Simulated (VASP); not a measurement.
# NaH12ClO6: single point with PBEsol

The system is NaH12ClO6.

```xyz
20
Lattice="6.6282 0.0000 0.0000 0.0000 6.6282 0.0000 0.0000 0.0000 6.6282" Properties=species:S:1:pos:R:3 pbc="T T T"
O     0.5304    4.1290    4.5935
O     3.6235    5.7183    5.9650
O     2.3192    4.5323    1.8578
O     5.3181    3.7813    6.8054
O     5.4975    1.5573    2.1355
O     1.4830    1.7787    3.5560
H     0.3518    4.4115    3.6975
H     0.0465    4.4580    5.4312
H     2.9466    6.3205    5.4978
H     4.2728    6.3092    6.3210
H     1.4298    4.7868    1.3696
H     3.0854    4.7470    1.1777
H     5.4504    4.7023    6.9075
H     5.0296    4.0009    5.8924
H     6.0032    0.8155    1.4620
H     4.7222    0.8991    2.4634
H     0.9979    2.4648    3.8748
H     0.7202    1.5730    2.9058
Na    3.5124    3.1059    2.7931
Cl    6.5181   -0.3300    0.2949
```

```
Program             : VASP 6.6.1
Task                : single point
Functional          : PBEsol
Potentials or basis : VASP PAW PBE potentials, release 64 (O, H, Na_pv, Cl)
Cutoff              : 520 eV
k mesh              : 1 × 1 × 1
Occupations         : fermi-dirac, width 0.05 eV
Spin                : no spin polarisation
```

```yaml
Pressure: -0.1 GPa
Largest_force: 6.125 eV/Å
```

Forces on the atoms (eV/Å):
```
O    0.450 -1.023  1.718
O   -2.663  0.046 -1.617
O   -0.231  1.148 -2.415
O   -0.883 -2.399 -1.173
O   -1.852 -2.986  0.521
O    1.277 -3.952 -3.460
H   -0.735  1.137 -0.106
H    0.597 -0.023 -1.904
H    1.007 -1.163  0.869
H    1.482  1.183  0.554
H    2.068 -0.217  0.748
H   -2.143 -0.050  0.733
H    0.996  2.953  1.954
H   -0.776 -1.314 -0.396
H   -0.998  1.505  0.836
H    2.461  1.741 -0.771
H   -2.141  4.673  3.331
H    1.171 -0.737  0.337
Na   0.187 -0.816  0.212
Cl   0.723  0.294  0.029
```

Stress tensor (GPa, compression positive):
```
-3.58 -0.15  0.97
-0.15  4.21  2.04
 0.97  2.04 -0.93
```

Levels at points of the mesh, in eV from the Fermi level:
```
           k point  band 29  band 30  band 31  band 32  band 33  band 34
(0.00, 0.00, 0.00)    -1.51    -1.45    -1.26     2.67     5.37     5.88
```

Wall time 38 s on 1 thread of Intel Xeon 8481C, with other jobs on the host, peak memory 0.33 GiB.

Caveat: the k points lie up to 0.95 Å⁻¹ apart, too coarse for converged energies, forces and pressures; the PAW data sets were made with another functional, which shifts forces and pressure a little.
